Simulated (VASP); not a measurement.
Wanted: the native input for a VASP 6.6.1 run.

```yaml
Task: single point
Functional: PBE-based screened hybrid with 25 % exact exchange
Potentials_or_basis: VASP PAW PBE potentials, release 64 (Fe, O)
Cutoff: 520 eV
k_mesh: 6 × 6 × 6
Occupations: fermi-dirac, width 0.05 eV
Spin: collinear spin, ferromagnetic start
Starting_moments: "[3.0, 0.0] μB"
Dipole_correction: no
Grid_for_exact_exchange_PRECFOCK: Normal
Share_of_exact_exchange: 0.25
Further_INCAR_settings: ALGO = Normal; EDIFF = 1e-06; NBANDS = 18
Screening_parameter: 0.3 1/Å
```

The system is FeO.

```
Fe O
1.0
     0.00000    2.15540    2.15540
     2.15540    0.00000    2.15540
     2.15540    2.15540    0.00000
Fe O
1 1
Direct
  0.00000 0.00000 0.00000
  0.50000 0.50000 0.50000
```

These files were run (other wordings do the same):

POSCAR

```
FeO
1.0
    0.0000000000      2.1554000000      2.1554000000
    2.1554000000      0.0000000000      2.1554000000
    2.1554000000      2.1554000000      0.0000000000
Fe O
1 1
Direct
    0.0000000000      0.0000000000      0.0000000000
    0.5000000000      0.5000000000      0.5000000000
```

INCAR.step1

```
SYSTEM = FeO
ALGO     = Normal         ! electronic algorithm
EDIFF    = 1E-5           ! SCF threshold, eV
ENCUT    = 520            ! plane-wave cutoff, eV
GGA      = PE             ! functional
ISIF     = 2              ! what is computed and relaxed
ISMEAR   = -1             ! smearing method
ISPIN    = 2              ! spin polarisation
LASPH    = .TRUE.         ! aspherical terms in the spheres
LCHARG   = .FALSE.        ! write CHGCAR
LMAXMIX  = 4              ! l up to which the mixer works
LORBIT   = 11             ! projections on sites
LREAL    = .FALSE.        ! projectors in reciprocal space
LWAVE    = .TRUE.         ! write WAVECAR
MAGMOM   = 3 0            ! initial moments
NBANDS   = 18             ! bands
NELM     = 150            ! most SCF steps
PREC     = Accurate       ! precision mode
SIGMA    = 0.05           ! smearing width, eV
```

INCAR.step2

```
SYSTEM = FeO
AEXX     = 0.25           ! exact-exchange fraction
ALGO     = Normal         ! electronic algorithm
EDIFF    = 1E-6           ! SCF threshold, eV
ENCUT    = 520            ! plane-wave cutoff, eV
GGA      = PE             ! functional
HFSCREEN = 0.3            ! screening, 1/A
ISIF     = 2              ! what is computed and relaxed
ISMEAR   = -1             ! smearing method
ISPIN    = 2              ! spin polarisation
ISTART   = 1            
LASPH    = .TRUE.         ! aspherical terms in the spheres
LCHARG   = .FALSE.        ! write CHGCAR
LHFCALC  = .TRUE.         ! exact exchange
LMAXMIX  = 4              ! l up to which the mixer works
LORBIT   = 11             ! projections on sites
LREAL    = .FALSE.        ! projectors in reciprocal space
LWAVE    = .FALSE.        ! write WAVECAR
MAGMOM   = 3 0            ! initial moments
NBANDS   = 18             ! bands
NELM     = 150            ! most SCF steps
PREC     = Accurate       ! precision mode
PRECFOCK = Normal       
SIGMA    = 0.05           ! smearing width, eV
```

KPOINTS

```
k-points
0
G
  6 6 6
  0 0 0
```

Potentials or basis: VASP PAW PBE potentials, release 64 (Fe, O).

Run with:

```bash
$ cat potpaw_PBE.64/Fe/POTCAR potpaw_PBE.64/O/POTCAR > POTCAR
$ cp INCAR.step1 INCAR
$ mpirun -np 1 vasp_std > vasp.out
$ cp INCAR.step2 INCAR
$ mpirun -np 1 vasp_std > vasp.out
```

Results of the run:

| Property | Result |
| --- | --- |
| Pressure | -6.3 GPa |
| Band gap on the k mesh | zero (filled and empty bands overlap) |
| Net moment | 4.01 μB per cell |
| Site moments | Fe +3.73; O +0.25 μB |
| Valence electrons inside the program's atomic spheres | Fe 6.68; O 5.04 |

Caveat: the k points lie up to 0.42 Å⁻¹ apart, too coarse for converged energies and pressures of a metal; the PAW data sets were made with another functional, which shifts forces and pressure a little; a cell with one magnetic atom can't hold antiferromagnetic order, which such compounds often take.

It took 93 min on 1 thread of Intel Xeon 8259CL, on a shared host, peak memory 0.27 GiB.
